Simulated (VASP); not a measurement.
# Ti2O in VASP: further runs, part 2 of 2

VASP 6.6.1. Earlier steps stand in the parts before.

### 4 Single point, r2SCAN

POSCAR reads:

```
Ti2O
1.0
    2.9193980238      0.0000000000      0.0000000000
   -1.4596990119      2.5282728524      0.0000000000
    0.0000000000      0.0000000000      4.7130000000
Ti O
2 1
Direct
    0.6666666667      0.3333333333      0.2787400000
    0.3333333333      0.6666666667      0.7212600000
    0.0000000000      0.0000000000      0.0000000000
```

INCAR.step1 reads:

```
PREC = Accurate
ENCUT = 660
ISMEAR = -5
SIGMA = 0.1
LREAL = F
LASPH = T
NELM = 120
NBANDS = 22
GGA = PE
ALGO = Normal
EDIFF = 1E-5
LWAVE = T
LCHARG = F
GGA_COMPAT = F
```

INCAR.step2 reads:

```
PREC = Accurate
ENCUT = 660
EDIFF = 1E-6
ISMEAR = -5
SIGMA = 0.1
LREAL = F
LASPH = T
NELM = 120
ALGO = Normal
ISIF = 2
LWAVE = F
LCHARG = T
METAGGA = R2SCAN
LMIXTAU = T
LELF = T
LVHAR = T
NBANDS = 22
ISTART = 1
GGA_COMPAT = F
```

KPOINTS reads:

```
Automatic mesh
0
Gamma
  18 18 10
```

Potentials or basis: VASP PAW PBE potentials, release 64 (Ti_sv, O).

Command:

```
> cat potpaw_PBE.64/Ti_sv/POTCAR potpaw_PBE.64/O/POTCAR > POTCAR
> cp INCAR.step1 INCAR
> mpirun -np 1 vasp_std > vasp.out
> cp INCAR.step2 INCAR
> mpirun -np 1 vasp_std > vasp.out
```

OUTCAR:

```text
PREC = Accurate
   ENCUT = 660
   EDIFF = 1E-6
   ISMEAR = -5
   LREAL = F
   LASPH = T
   NELM = 120
   ISIF = 2
   METAGGA = R2SCAN
   ISTART = 1

 ion  position               nearest neighbor table
   1  0.667  0.333  0.279-   3 2.14   3 2.14   3 2.14   2 2.68   2 2.68   2 2.68
   2  0.333  0.667  0.721-   3 2.14   3 2.14   3 2.14   1 2.68   1 2.68   1 2.68
   3  0.000  0.000  0.000-   1 2.14   2 2.14   1 2.14   2 2.14   1 2.14   2 2.14

  LATTYP: Found a hexagonal cell.
 ALAT       =     2.9193980238
 C/A-ratio  =     1.6143739091

  Lattice vectors:

 A1 = (   2.9193980238,   0.0000000000,   0.0000000000)
 A2 = (  -1.4596990119,   2.5282728524,   0.0000000000)
 A3 = (   0.0000000000,   0.0000000000,   4.7130000000)

Analysis of symmetry for initial positions (statically):
=====================================================================
 Subroutine PRICEL returns:
 Original cell was already a primitive cell.

 Routine SETGRP: Setting up the symmetry group for a
 hexagonal supercell.

 Subroutine GETGRP returns: Found 12 space group operations
[... 160 lines left out ...]

 Free energy of the ion-electron system (eV)
  ---------------------------------------------------
  ext. energy  EPLUGINS =         0.00000000
  ---------------------------------------------------
  free energy    TOTEN  =       -37.76960225 eV

  energy without entropy =      -37.76960225  energy(sigma->0) =      -37.76960225

 E-fermi :  10.6519     XC(G=0): -13.3872

 val. band max:       10.6493025273   @ k =   0.1667   0.0000   0.1000
 cond. band min:      10.5786801278   @ k =   0.2778   0.0000   0.3000
 fundamental gap:     -0.0706223995
 Fermi energy:        10.6518623695

 k-point     1 :       0.0000    0.0000    0.0000
  band No.  band energies     occupation
      1     -49.0143      2.00000
      2     -48.8255      2.00000
      3     -24.7316      2.00000
      4     -23.9202      2.00000
      5     -23.9202      2.00000
      6     -23.8104      2.00000
[... 589 lines left out ...]
     21      14.0830      0.00000
     22      14.3422      0.00000

 [... further k-points ...]
[... 5 lines left out ...]
  --------------------------------------------------------------------------------------
  -------------------------------------------------------------------------------------
  Total        1.6161658      1.6161658      3.2602726      0.0000000      0.0000000      0.0000000
  in kB       74.4357885     74.4357885    150.1584615      0.0000000      0.0000000      0.0000000
  external PRESSURE =      99.6766795 kB  Pullay stress =       0.0000000 kB

 VOLUME and BASIS-vectors are now :
 -----------------------------------------------------------------------------
  energy-cutoff  :      660.00
  volume of cell :       34.79
      direct lattice vectors                 reciprocal lattice vectors
     2.919398024  0.000000000  0.000000000     0.342536369  0.197763465  0.000000000
    -1.459699012  2.528272852  0.000000000     0.000000000  0.395526930  0.000000000
     0.000000000  0.000000000  4.713000000     0.000000000  0.000000000  0.212179079

 POSITION                                       TOTAL-FORCE (eV/Angst)
 -----------------------------------------------------------------------------------
      1.45970      0.84276      1.31370        -0.000000     -0.000000     -0.968533
     -0.00000      1.68552      3.39930         0.000000      0.000000      0.968533
      0.00000      0.00000      0.00000         0.000000      0.000000      0.000000
 -----------------------------------------------------------------------------------
    total drift:                               -0.000000      0.000000      0.000000

  FREE ENERGIE OF THE ION-ELECTRON SYSTEM (eV)
  ---------------------------------------------------
  free  energy   TOTEN  =       -37.7696022542 eV

  energy  without entropy=      -37.7696022542  energy(sigma->0) =      -37.76960225
```

OSZICAR.step1:

```text
N       E                     dE             d eps       ncg     rms          rms(c)
DAV:   1     0.375795228092E+03    0.37580E+03   -0.17665E+04 14536   0.202E+03
DAV:   2     0.157629760241E+02   -0.36003E+03   -0.34446E+03 15282   0.528E+02
DAV:   3    -0.265818325455E+02   -0.42345E+02   -0.41201E+02 22594   0.156E+02
DAV:   4    -0.298817229448E+02   -0.32999E+01   -0.32783E+01 19266   0.394E+01
DAV:   5    -0.300140789639E+02   -0.13236E+00   -0.13235E+00 19418   0.677E+00    0.176E+01
DAV:   6    -0.261138480232E+02    0.39002E+01   -0.20093E+01 19360   0.440E+01    0.560E+00
DAV:   7    -0.259303711925E+02    0.18348E+00   -0.17890E+00 20340   0.107E+01    0.339E+00
DAV:   8    -0.259247032067E+02    0.56680E-02   -0.23964E-01 18752   0.423E+00    0.103E+00
DAV:   9    -0.259287733852E+02   -0.40702E-02   -0.44889E-02 22198   0.196E+00    0.521E-01
DAV:  10    -0.259303073817E+02   -0.15340E-02   -0.82345E-03 17798   0.817E-01    0.713E-02
DAV:  11    -0.259302975889E+02    0.97928E-05   -0.71989E-04 21870   0.332E-01    0.489E-02
DAV:  12    -0.259302951176E+02    0.24713E-05   -0.11176E-04 16862   0.101E-01    0.177E-02
DAV:  13    -0.259302871145E+02    0.80031E-05   -0.37746E-06  8068   0.326E-02
   1 F= -.25930287E+02 E0= -.25930287E+02  d E =0.000000E+00
```

It took 7.7 min on 1 thread of Intel Xeon 6975P-C (Granite Rapids), shared host; peak memory 0.44 GiB.

What came out:

| Item | Value |
| --- | --- |
| Free energy | -37.7696 eV |
| Pressure | 10.0 GPa |
| Largest force | 0.969 eV/Å |
| Band gap on the k mesh | zero (bands 15 and 16 overlap by 0.96 eV) |

Forces on the atoms (eV/Å):
```
Ti   0.000  0.000 -0.969
Ti   0.000  0.000  0.969
O    0.000  0.000  0.000
```

Stress tensor (GPa, compression positive):
```
 7.44  0.00  0.00
 0.00  7.44  0.00
 0.00  0.00 15.02
```

Levels at points of the mesh, in eV from the Fermi level:
```
           k point  band 11  band 12  band 13  band 14  band 15  band 16  band 17  band 18  band 19  band 20
(0.00, 0.00, 0.00)    -6.30    -6.30    -4.16    -0.67     0.36     0.41     0.41     0.92     0.92     1.44
(0.50, 0.00, 0.00)    -7.44    -6.83    -3.02    -1.71    -0.77     1.24     1.68     3.04     3.16     3.16
(0.00, 0.00, 0.50)    -6.39    -6.39    -2.25    -2.04     0.07     0.07     1.37     1.96     1.96     2.41
(0.50, 0.00, 0.50)    -7.47    -6.73    -1.83    -1.71    -0.87    -0.49     0.79     3.03     3.12     3.28
```

Caveat: the stress differs along the axes, from 7 to 15 GPa; the PAW data sets were made with another functional, which shifts forces and pressure a little; tetrahedron occupations give inexact forces and stress in metals.

### 5 Single point, r2SCAN

This run uses another cell than the first one, of 11.74 Å³/atom.

POSCAR reads:

```
Ti2O
1.0
    2.9432780955      0.0201131738     -0.0466091727
   -1.4542205283      2.5333845928      0.0388784197
   -0.0752446324      0.0290314697      4.7072549871
Ti O
2 1
Direct
    0.6755482196      0.3348340732      0.2828520726
    0.3249469338      0.6615028209      0.7101950052
    0.0014606901     -0.0158981989     -0.0027680215
```

INCAR.step1 reads:

```
SYSTEM = Ti2O
PREC = Accurate ; ENCUT = 660
ISMEAR = 0 ; SIGMA = 0.1
LREAL = .FALSE. ; LASPH = .TRUE.
NELM = 120 ; NBANDS = 22
GGA = PE ; ALGO = Normal
EDIFF = 1E-5 ; LWAVE = .TRUE.
LCHARG = .FALSE. ; GGA_COMPAT = .FALSE.
```

INCAR.step2 reads:

```
SYSTEM = Ti2O
PREC = Accurate ; ENCUT = 660
EDIFF = 1E-6 ; ISMEAR = 0
SIGMA = 0.1 ; LREAL = .FALSE.
LASPH = .TRUE. ; NELM = 120
ALGO = Normal ; ISIF = 2
LWAVE = .FALSE. ; LCHARG = .FALSE.
METAGGA = R2SCAN ; LMIXTAU = .TRUE.
NBANDS = 22 ; ISTART = 1
GGA_COMPAT = .FALSE.
```

KPOINTS reads:

```
regular mesh
0
G
  12 12 6
  0 0 0
```

Potentials or basis: VASP PAW PBE potentials, release 64 (Ti_sv, O).

Command:

```
> cat potpaw_PBE.64/Ti_sv/POTCAR potpaw_PBE.64/O/POTCAR > POTCAR
> cp INCAR.step1 INCAR
> mpirun -np 1 vasp_std > vasp.out
> cp INCAR.step2 INCAR
> mpirun -np 1 vasp_std > vasp.out
```

OUTCAR:

```text
SYSTEM = Ti2O
   PREC = Accurate
   ENCUT = 660
   EDIFF = 1E-6
   ISMEAR = 0
   LREAL = .FALSE.
   LASPH = .TRUE.
   NELM = 120
   ISIF = 2
   METAGGA = R2SCAN
   ISTART = 1

 ion  position               nearest neighbor table
   1  0.676  0.335  0.283-   3 2.12   3 2.17   3 2.21   2 2.58   2 2.63   2 2.69
   2  0.325  0.662  0.710-   3 2.16   3 2.17   3 2.18   1 2.58   1 2.63   1 2.69
   3  0.001  0.984  0.997-   1 2.12   2 2.16   1 2.17   2 2.17   2 2.18   1 2.21

  LATTYP: Found a triclinic cell.
 ALAT       =     2.9437158324
 B/A-ratio  =     0.9924033716
 C/A-ratio  =     1.5993207614
 COS(alpha) =     0.0266098687
 COS(beta)  =     0.0317690915
 COS(gamma) =     0.4920014989

  Lattice vectors:

 A1 = (   2.9432780955,   0.0201131738,  -0.0466091727)
 A2 = (   1.4542205283,  -2.5333845928,  -0.0388784197)
 A3 = (   0.0752446324,  -0.0290314697,  -4.7072549871)

Analysis of symmetry for initial positions (statically):
=====================================================================
 Subroutine PRICEL returns:
 Original cell was already a primitive cell.

 Routine SETGRP: Setting up the symmetry group for a
 triclinic supercell.

 Subroutine GETGRP returns: Found  1 space group operations
 (whereof  1 operations were pure point group operations)
 out of a pool of  2 trial point group operations.

The static configuration has the point symmetry C_1 .

Analysis of symmetry for dynamics (positions and initial velocities):
=====================================================================
 Subroutine PRICEL returns:
 Original cell was already a primitive cell.

 Routine SETGRP: Setting up the symmetry group for a
 triclinic supercell.

 Subroutine GETGRP returns: Found  1 space group operations
 (whereof  1 operations were pure point group operations)
 out of a pool of  2 trial point group operations.

The dynamic configuration has the point symmetry C_1 .

 Subroutine INISYM returns: Found  1 space group operations
[... 111 lines left out ...]
   NUPDOWN=      -1.0000    fix difference up-down
   EMIN   =  10.00;   EMAX   =-10.00  energy-range for DOS
   EFERMI =   0.00;   METHOD = LEGACY
   ISMEAR =     0;   SIGMA  =   0.10  broadening in eV -4-tet -1-fermi 0-gaus
   EFERMI_NEDOS =   21; number of points for ismear=-14 and -15
   IALGO  =     38    algorithm
   IMIX   =      4    mixing-type and parameters
     AMIX     =   0.40;   BMIX     =  1.00
     AMIX_MAG =   1.60;   BMIX_MAG =  1.00
  volume/ion in A,a.u.               =      11.74        79.24
  Fermi-wavevector in a.u.,A,eV,Ry     =   1.551758  2.932398 32.762204  2.407954
  Thomas-Fermi vector in A             =   2.656232
   LORBIT       =      0    0 simple, 1 ext, 2 COOP (PROOUT), +10 PAW based schemes
   METAGGA = R2SCAN    functional components
   LHFCALC =     F    Hartree Fock is set to
   AEXX    =    0.0000 exact exchange contribution
   IVDW    =     0    specifies the selected vdW correction
   LEPSILON=     F    determine dielectric tensor
   LRPA    =     F    only Hartree local field effects (RPA)
 non-spin polarized calculation
 Gauss-broadening in eV      SIGMA  =   0.10
  energy-cutoff  :      660.00
  volume of cell :       35.23
 maximum number of plane-waves:      1370
 NGX is ok and might be reduce to    28

 number of electron      30.0000000 magnetization

 Free energy of the ion-electron system (eV)
  ---------------------------------------------------
  ext. energy  EPLUGINS =         0.00000000
  ---------------------------------------------------
  free energy    TOTEN  =       -37.65088481 eV

  energy without entropy =      -37.64768138  energy(sigma->0) =      -37.64928309

 E-fermi :  10.4796     XC(G=0): -13.2950

 val. band max:       10.4740262981   @ k =  -0.4167   0.4167   0.5000
 cond. band min:      10.4821363998   @ k =   0.0833  -0.0833   0.3333
 fundamental gap:      0.0081101017
 Fermi energy:        10.4795657841

 k-point     1 :       0.0000    0.0000    0.0000
  band No.  band energies     occupation
      1     -49.2186      2.00000
      2     -49.0003      2.00000
      3     -24.9298      2.00000
      4     -24.1611      2.00000
      5     -24.1092      2.00000
      6     -23.9992      2.00000
[... 589 lines left out ...]
     21      13.8818      0.00000
     22      14.4484      0.00000

 [... further k-points ...]
[... 5 lines left out ...]
  --------------------------------------------------------------------------------------
  -------------------------------------------------------------------------------------
  Total        0.5232308      0.8045828      3.7337613      0.0299863     -0.3451608      0.8442055
  in kB       23.7974507     36.5938294    169.8179828      1.3638272    -15.6985142     38.3959392
  external PRESSURE =      76.7364210 kB  Pullay stress =       0.0000000 kB

 VOLUME and BASIS-vectors are now :
 -----------------------------------------------------------------------------
  energy-cutoff  :      660.00
  volume of cell :       35.23
      direct lattice vectors                 reciprocal lattice vectors
     2.943278096  0.020113174 -0.046609173     0.338496581  0.194240104  0.004212853
    -1.454220528  2.533384593  0.038878420    -0.002726075  0.393201910 -0.002468605
    -0.075244632  0.029031470  4.707254987     0.003374160 -0.001324275  0.212500138

 POSITION                                       TOTAL-FORCE (eV/Angst)
 -----------------------------------------------------------------------------------
      1.48012      0.87006      1.31299        -0.061547     -0.210722     -1.955161
     -0.05900      1.70299      3.35364         0.227637     -0.058522      2.024296
     -1.50184      2.52209      4.73242        -0.166090      0.269244     -0.069135
 -----------------------------------------------------------------------------------
    total drift:                                0.000628      0.000088     -0.001262

  FREE ENERGIE OF THE ION-ELECTRON SYSTEM (eV)
  ---------------------------------------------------
  free  energy   TOTEN  =       -37.6508848131 eV

  energy  without entropy=      -37.6476813757  energy(sigma->0) =      -37.64928309
```

OSZICAR.step1:

```text
N       E                     dE             d eps       ncg     rms          rms(c)
DAV:   1     0.374945705405E+03    0.37495E+03   -0.17584E+04 19200   0.202E+03
DAV:   2     0.159025129546E+02   -0.35904E+03   -0.34330E+03 20180   0.528E+02
DAV:   3    -0.265118283909E+02   -0.42414E+02   -0.41109E+02 29966   0.155E+02
DAV:   4    -0.297316666252E+02   -0.32198E+01   -0.31976E+01 25746   0.388E+01
DAV:   5    -0.298563003189E+02   -0.12463E+00   -0.12462E+00 25616   0.653E+00    0.173E+01
DAV:   6    -0.260364250460E+02    0.38199E+01   -0.20175E+01 25664   0.430E+01    0.567E+00
DAV:   7    -0.258216959499E+02    0.21473E+00   -0.18550E+00 27638   0.109E+01    0.331E+00
DAV:   8    -0.258139879033E+02    0.77080E-02   -0.25668E-01 22982   0.493E+00    0.109E+00
DAV:   9    -0.258313371222E+02   -0.17349E-01   -0.10605E-01 26726   0.615E+00    0.114E+00
DAV:  10    -0.258178697908E+02    0.13467E-01   -0.54684E-02 26888   0.417E+00    0.376E-01
DAV:  11    -0.258192769154E+02   -0.14071E-02   -0.89870E-03 19680   0.989E-01    0.765E-02
DAV:  12    -0.258192538139E+02    0.23102E-04   -0.73973E-04 29264   0.298E-01    0.569E-02
DAV:  13    -0.258192817572E+02   -0.27943E-04   -0.17786E-04 25768   0.124E-01    0.146E-02
DAV:  14    -0.258192785281E+02    0.32291E-05   -0.16051E-05 12880   0.465E-02
   1 F= -.25819279E+02 E0= -.25817428E+02  d E =-.370114E-02
```

Wall time 44 min (1 thread of Oxide Virtual Turin-like, shared host); peak memory 0.47 GiB.

What came out:

```yaml
Free_energy: -37.6509 eV
Pressure: 7.7 GPa
Largest_force: 2.038 eV/Å
Band_gap_on_the_k_mesh: zero (bands 15 and 16 overlap by 0.72 eV)
```

Forces in eV/Å, atoms in the order of the input:
```
Ti  -0.062 -0.211 -1.955
Ti   0.228 -0.059  2.024
O   -0.166  0.269 -0.069
```

Caveat: the stress differs along the axes, from 2 to 17 GPa; the PAW data sets were made with another functional, which shifts forces and pressure a little.

### 6 Overview

```csv
potentials or basis,cell,k mesh,cutoff (eV),smearing,gap on the mesh (eV),pressure (GPa),largest force (eV/Å)
"VASP PAW PBE potentials, release 64 (Ti_sv, O_h)","a = 2.919, b = 2.919, c = 4.713 Å, angles 90.0, 90.0, 120.0°, 3 atoms, atomic positions A",6 × 6 × 2,1480,gaussian 0.1 eV,none,9.8,0.99
"VASP PAW PBE potentials, release 64 (Ti_sv, O)","a = 2.919, b = 2.919, c = 4.713 Å, angles 90.0, 90.0, 120.0°, 3 atoms, atomic positions A",18 × 18 × 10,660,methfessel-paxton 0.3 eV,none,10.0,1.00
"VASP PAW PBE potentials, release 64 (Ti_sv, O)","a = 2.919, b = 2.919, c = 4.713 Å, angles 90.0, 90.0, 120.0°, 3 atoms, atomic positions A",18 × 18 × 10,660,tetrahedron,none,10.0,0.97
"VASP PAW PBE potentials, release 64 (Ti_sv, O)","a = 2.944, b = 2.921, c = 4.708 Å, angles 88.5, 91.8, 119.5°, 3 atoms, atomic positions B",12 × 12 × 6,660,gaussian 0.1 eV,none,7.7,2.04
```

Alike in all rows: task single point; level r2SCAN; no spin polarisation.

Caveats: some runs use coarse meshes; the PAW data sets were made with another functional, which shifts forces and pressure a little; the stress differs along the axes, from 7 to 15 GPa (at least some runs); tetrahedron occupations give inexact forces and stress in metals (at least some runs); the stress differs along the axes, from 2 to 17 GPa (at least some runs).

Total energies depend on the potentials used, so only differences within one code and one set of settings carry meaning.

The gap in the log of VASP goes by the Fermi energy; the results here count the filled bands.